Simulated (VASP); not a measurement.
# MgZr2N4 (C2/m) in VASP: single point with PBE

Aim: the single point of MgZr2N4 with PBE.

Program: VASP 6.6.1. These are calculated values, not measurements. Logs are shortened: lines on timing, memory, paths and dates and some standing lists are left out, and cuts for length are marked.

## Step 1: The cell of the first run

The typed cell holds 7 atoms: a = 5.333 Å, b = 5.333 Å, c = 3.405 Å, α = 90.01°, β = 90.01°, γ = 109.69°.

The cell was generated, and may not be a known phase.

## Step 2: Single point, PBE

INCAR

```
SYSTEM = MgZr2N4
ALGO = Normal ; EDIFF = 1E-6
ENCUT = 600 ; GGA = PE
GGA_COMPAT = .FALSE. ; ISIF = 2
ISMEAR = 0 ; LASPH = .TRUE.
LCHARG = .TRUE. ; LELF = .TRUE.
LREAL = .FALSE. ; LVHAR = .TRUE.
LWAVE = .FALSE. ; NBANDS = 32
NELM = 120 ; PREC = Accurate
SIGMA = 0.2
```

KPOINTS

```
k-points
0
G
  3 3 5
  0 0 0
```

POSCAR

```
MgZr2N4
1.0
    3.0675146740     -4.3605913082      0.1395173821
    3.0675146740      4.3605913082      0.1395173821
   -0.1560123440      0.0000000000      3.4017214720
Mg Zr N
1 2 4
Direct
    0.0000000000      0.0000000000      0.0000000000
    0.0000000000      0.5000000000      0.5000000000
    0.5000000000      0.0000000000      0.5000000000
    0.1438101471      0.1438101471      0.5000892838
    0.2672184440      0.7327815560      0.0000000000
    0.8561898529      0.8561898529      0.4999107162
    0.7327815560      0.2672184440      0.0000000000
```

Potentials or basis: VASP PAW PBE potentials, release 64 (Mg, Zr_sv, N).

Run with:

```sh
$ cat potpaw_PBE.64/Mg/POTCAR potpaw_PBE.64/Zr_sv/POTCAR potpaw_PBE.64/N/POTCAR > POTCAR
$ mpirun -np 1 vasp_std > vasp.out
```

OUTCAR:

```text
SYSTEM = MgZr2N4
   EDIFF = 1E-6
   ENCUT = 600
   GGA = PE
   ISIF = 2
   ISMEAR = 0
   LASPH = .TRUE.
   LREAL = .FALSE.
   NELM = 120
   PREC = Accurate

 ion  position               nearest neighbor table
   1  0.000  0.000  0.000-   4 1.92   6 1.92   6 1.92   4 1.92   7 2.33   5 2.33   3 3.16   2 3.16
                             2 3.16   3 3.16   2 3.16   3 3.16   3 3.16   2 3.16
   2  0.000  0.500  0.500-   4 2.28   6 2.28   5 2.30   7 2.30   5 2.30   7 2.30   3 3.07   3 3.07
                             1 3.16   1 3.16   1 3.16   1 3.16
   3  0.500  0.000  0.500-   4 2.28   6 2.28   7 2.30   5 2.30   5 2.30   7 2.30   2 3.07   2 3.07
                             1 3.16   1 3.16   1 3.16   1 3.16
   4  0.144  0.144  0.500-   6 1.77   1 1.92   1 1.92   2 2.28   3 2.28
   5  0.267  0.733  0.000-   3 2.30   2 2.30   2 2.30   3 2.30   1 2.33
   6  0.856  0.856  0.500-   4 1.77   1 1.92   1 1.92   3 2.28   2 2.28
   7  0.733  0.267  0.000-   2 2.30   3 2.30   2 2.30   3 2.30   1 2.33

  LATTYP: Found a base centered monoclinic cell.
 ALAT       =     6.1413716302
 B/A-ratio  =     1.4200708150
 C/A-ratio  =     0.5544847920
 COS(beta)  =    -0.0003797488

  Lattice vectors:

 A1 = (   3.0675146740,  -4.3605913082,   0.1395173821)
 A2 = (   3.0675146740,   4.3605913082,   0.1395173821)
 A3 = (  -0.1560123440,   0.0000000000,   3.4017214720)

Analysis of symmetry for initial positions (statically):
=====================================================================
 Subroutine PRICEL returns:
 Original cell was already a primitive cell.

 Routine SETGRP: Setting up the symmetry group for a
 base centered monoclinic supercell.

 Subroutine GETGRP returns: Found  4 space group operations
 (whereof  4 operations were pure point group operations)
 out of a pool of  4 trial point group operations.

The static configuration has the point symmetry C_2h.

Analysis of symmetry for dynamics (positions and initial velocities):
=====================================================================
 Subroutine PRICEL returns:
 Original cell was already a primitive cell.

 Routine SETGRP: Setting up the symmetry group for a
 base centered monoclinic supercell.

 Subroutine GETGRP returns: Found  4 space group operations
 (whereof  4 operations were pure point group operations)
 out of a pool of  4 trial point group operations.

The dynamic configuration has the point symmetry C_2h.

 Subroutine INISYM returns: Found  4 space group operations
 (whereof  4 operations are pure point group operations),
 and found     1 'primitive' translations

----------------------------------------------------------------------------------------

                                     Primitive cell

  volume of cell :      91.1939

  direct lattice vectors                    reciprocal lattice vectors
     3.067514674 -4.360591308  0.139517382     0.162659108 -0.114663348  0.007459996
     3.067514674  4.360591308  0.139517382     0.162659108  0.114663348  0.007459996
    -0.156012344  0.000000000  3.401721472    -0.013342523  0.000000000  0.293356881

  length of vectors
     5.333279285  5.333279285  3.405297171     0.199151501  0.199151501  0.293660148

  position of ions in fractional coordinates (direct lattice)
     0.000000000  0.000000000  0.000000000
     0.000000000  0.500000000  0.500000000
     0.500000000  0.000000000  0.500000000
     0.143810147  0.143810147  0.500089284
     0.267218444  0.732781556  0.000000000
     0.856189853  0.856189853  0.499910716
     0.732781556  0.267218444  0.000000000

  ion indices of the primitive-cell ions
   primitive index   ion index
                 1           1
                 2           2
                 3           3
                 4           4
                 5           5
                 6           6
                 7           7

----------------------------------------------------------------------------------------

 KPOINTS: k-points

Automatic generation of k-mesh.
 Grid dimensions read from file:
 generate k-points for:    3    3    5

 Generating k-lattice:

  Cartesian coordinates                     Fractional coordinates (reciprocal lattice)
     0.054219703 -0.038221116  0.002486665     0.333333333  0.000000000  0.000000000
     0.054219703  0.038221116  0.002486665     0.000000000  0.333333333  0.000000000
    -0.002668505  0.000000000  0.058671376    -0.000000000 -0.000000000  0.200000000

  Length of vectors
     0.066383834  0.066383834  0.058732030

  Shift w.r.t. Gamma in fractional coordinates (k-lattice)
     0.000000000  0.000000000  0.000000000

 Subroutine IBZKPT returns following result:
 ===========================================

 Found     16 irreducible k-points:

 Following reciprocal coordinates:
            Coordinates               Weight
  0.000000  0.000000  0.000000      1.000000
  0.333333 -0.000000 -0.000000      4.000000
  0.333333  0.333333 -0.000000      2.000000
 -0.333333  0.333333  0.000000      2.000000
 -0.000000 -0.000000  0.200000      2.000000
  0.333333  0.000000  0.200000      4.000000
[... 8 lines left out ...]
 -0.333333  0.333333  0.400000      4.000000
 -0.333333 -0.333333  0.400000      2.000000
   k-points           NKPTS =     16   k-points in BZ     NKDIM =     16   number of bands    NBANDS=     32
   number of dos      NEDOS =    301   number of ions     NIONS =      7
   total plane-waves  NPLWV =  64512
   dimension x,y,z NGX =    48 NGY =   48 NGZ =   28
   dimension x,y,z NGXF=    96 NGYF=   96 NGZF=   56
   ions per type =               1   2   4
   NGX,Y,Z   is equivalent  to a cutoff of  14.96, 14.96, 13.67 a.u.
   NGXF,Y,Z  is equivalent  to a cutoff of  29.92, 29.92, 27.34 a.u.
 SYSTEM =  MgZr2N4
   PREC   = accura    normal or accurate (medium, high low for compatibility)
   ISTART =      0    job   : 0-new  1-cont  2-samecut
   ICHARG =      2    charge: 1-file 2-atom 10-const
   ISPIN  =      1    spin polarized calculation?
   LNONCOLLINEAR =      F non collinear calculations
   LSORBIT =      F    spin-orbit coupling
   LASPH  =      T    aspherical Exc in radial PAW
   ENCUT  =  600.0 eV  44.10 Ry    6.64 a.u.  10.65 10.65  6.80*2*pi/ulx,y,z
   NELM   =    120;   NELMIN=  2; NELMDL= -5     # of ELM steps
   EDIFF  = 0.1E-05   stopping-criterion for ELM
   LREAL  =      F    real-space projection
   EDIFFG = 0.1E-04   stopping-criterion for IOM
   NSW    =      0    number of steps for IOM
   IBRION =     -1    ionic relax: 0-MD 1-quasi-New 2-CG
   NFREE  =      0    steps in history (QN), initial steepest desc. (CG)
   ISIF   =      2    stress and relaxation
   ISYM   =      2    0-nonsym 1-usesym 2-fastsym
   POTIM  = 0.5000    time-step for ionic-motion
   TEBEG  =    0.0;   TEEND  =   0.0 temperature during run
   PSTRESS=    0.0 pullay stress
   NELECT =      46.0000    total number of electrons
   NUPDOWN=      -1.0000    fix difference up-down
   EMIN   =  10.00;   EMAX   =-10.00  energy-range for DOS
   EFERMI =   0.00;   METHOD = LEGACY
   ISMEAR =     0;   SIGMA  =   0.20  broadening in eV -4-tet -1-fermi 0-gaus
   EFERMI_NEDOS =   21; number of points for ismear=-14 and -15
   IALGO  =     38    algorithm
   IMIX   =      4    mixing-type and parameters
     AMIX     =   0.40;   BMIX     =  1.00
     AMIX_MAG =   1.60;   BMIX_MAG =  1.00
  volume/ion in A,a.u.               =      13.03        87.92
  Fermi-wavevector in a.u.,A,eV,Ry     =   1.303183  2.462659 23.106596  1.698287
  Thomas-Fermi vector in A             =   2.434202
   LORBIT       =      0    0 simple, 1 ext, 2 COOP (PROOUT), +10 PAW based schemes
   GGA     = PE    functional components
   LHFCALC =     F    Hartree Fock is set to
   AEXX    =    0.0000 exact exchange contribution
   IVDW    =     0    specifies the selected vdW correction
   LEPSILON=     F    determine dielectric tensor
   LRPA    =     F    only Hartree local field effects (RPA)
 non-spin polarized calculation
 Gauss-broadening in eV      SIGMA  =   0.20
  energy-cutoff  :      600.00
  volume of cell :       91.19
 maximum number of plane-waves:      3069
 NGX is ok and might be reduce to    42

 number of electron      45.9999997 magnetization

 Free energy of the ion-electron system (eV)
  ---------------------------------------------------
  ext. energy  EPLUGINS =         0.00000000
  ---------------------------------------------------
  free energy    TOTEN  =       -57.18385485 eV

  energy without entropy =      -57.15899899  energy(sigma->0) =      -57.17142692

 E-fermi :   5.8157     XC(G=0): -10.7557

 val. band max:        5.7544229285   @ k =  -0.3333  -0.3333   0.2000
 cond. band min:       6.7799729208   @ k =   0.3333   0.3333  -0.0000
 fundamental gap:      1.0255499923
 Fermi energy:         5.8157136150

 k-point     1 :       0.0000    0.0000    0.0000
  band No.  band energies     occupation
      1     -42.7135      2.00000
      2     -42.6308      2.00000
      3     -21.2724      2.00000
      4     -20.7810      2.00000
      5     -20.7428      2.00000
      6     -20.5292      2.00000
[... 24 lines left out ...]
     31      11.0415      0.00000
     32      11.3517      0.00000

 k-point     2 :       0.3333   -0.0000   -0.0000
  band No.  band energies     occupation
      1     -42.6930      2.00000
      2     -42.6516      2.00000
      3     -21.0733      2.00000
      4     -20.7768      2.00000
      5     -20.7569      2.00000
      6     -20.6493      2.00000
[... 24 lines left out ...]
     31      11.4348      0.00000
     32      11.9336      0.00000
[... 453 lines left out ...]
     31      11.8961      0.00000
     32      12.7121      0.00000

 k-point    16 :      -0.3333   -0.3333    0.4000
  band No.  band energies     occupation
      1     -42.6695      2.00000
      2     -42.6307      2.00000
      3     -20.9918      2.00000
      4     -20.8581      2.00000
      5     -20.7963      2.00000
      6     -20.7608      2.00000
[... 24 lines left out ...]
     31      11.8808      0.00000
     32      12.7422      0.00000

------------------------ aborting loop because EDIFF is reached ----------------------------------------

  FORCE on cell =-STRESS in cart. coord.  units (eV):
  Direction    XX          YY          ZZ          XY          YZ          ZX
  --------------------------------------------------------------------------------------
  -------------------------------------------------------------------------------------
  Total        0.0533051     -0.0781292      0.1692616      0.0000000      0.0000000      0.0129367
  in kB        0.9365124     -1.3726448      2.9737426      0.0000000      0.0000000      0.2272834
  external PRESSURE =       0.8458701 kB  Pullay stress =       0.0000000 kB

 VOLUME and BASIS-vectors are now :
 -----------------------------------------------------------------------------
  energy-cutoff  :      600.00
  volume of cell :       91.19
      direct lattice vectors                 reciprocal lattice vectors
     3.067514674 -4.360591308  0.139517382     0.162659108 -0.114663348  0.007459996
     3.067514674  4.360591308  0.139517382     0.162659108  0.114663348  0.007459996
    -0.156012344  0.000000000  3.401721472    -0.013342523  0.000000000  0.293356881

 POSITION                                       TOTAL-FORCE (eV/Angst)
 -----------------------------------------------------------------------------------
      0.00000      0.00000      0.00000         0.000000     -0.000000      0.000000
      1.45575      2.18030      1.77062         0.000000     -0.000000      0.000000
      1.45575     -2.18030      1.77062         0.000000     -0.000000      0.000000
      0.80426      0.00000      1.74129         0.036129     -0.000000      0.001920
      3.06751      2.03013      0.13952        -0.000000      0.006577     -0.000000
      5.17476      0.00000      1.93946        -0.036129     -0.000000     -0.001920
      3.06751     -2.03013      0.13952        -0.000000     -0.006577     -0.000000
 -----------------------------------------------------------------------------------
    total drift:                                0.000000     -0.000000     -0.000000

  FREE ENERGIE OF THE ION-ELECTRON SYSTEM (eV)
  ---------------------------------------------------
  free  energy   TOTEN  =       -57.1838548463 eV

  energy  without entropy=      -57.1589989904  energy(sigma->0) =      -57.17142692
```

It took 98 s on 1 thread of Intel Xeon (Emerald Rapids), shared host; peak memory 0.26 GiB.

What came out:

| Item | Value |
| --- | --- |
| Free energy | -57.1839 eV |
| Pressure | 0.1 GPa |
| Largest force | 0.036 eV/Å |
| Band gap on the k mesh | zero (bands 23 and 24 overlap by 0.11 eV) |

Forces on the atoms (eV/Å):
```
Mg   0.000  0.000  0.000
Zr   0.000  0.000  0.000
Zr   0.000  0.000  0.000
N    0.036  0.000  0.002
N    0.000  0.007  0.000
N   -0.036  0.000 -0.002
N    0.000 -0.007  0.000
```

Caveat: the k points lie up to 0.42 Å⁻¹ apart.

The gap in the log of VASP goes by the Fermi energy; the results here count the filled bands.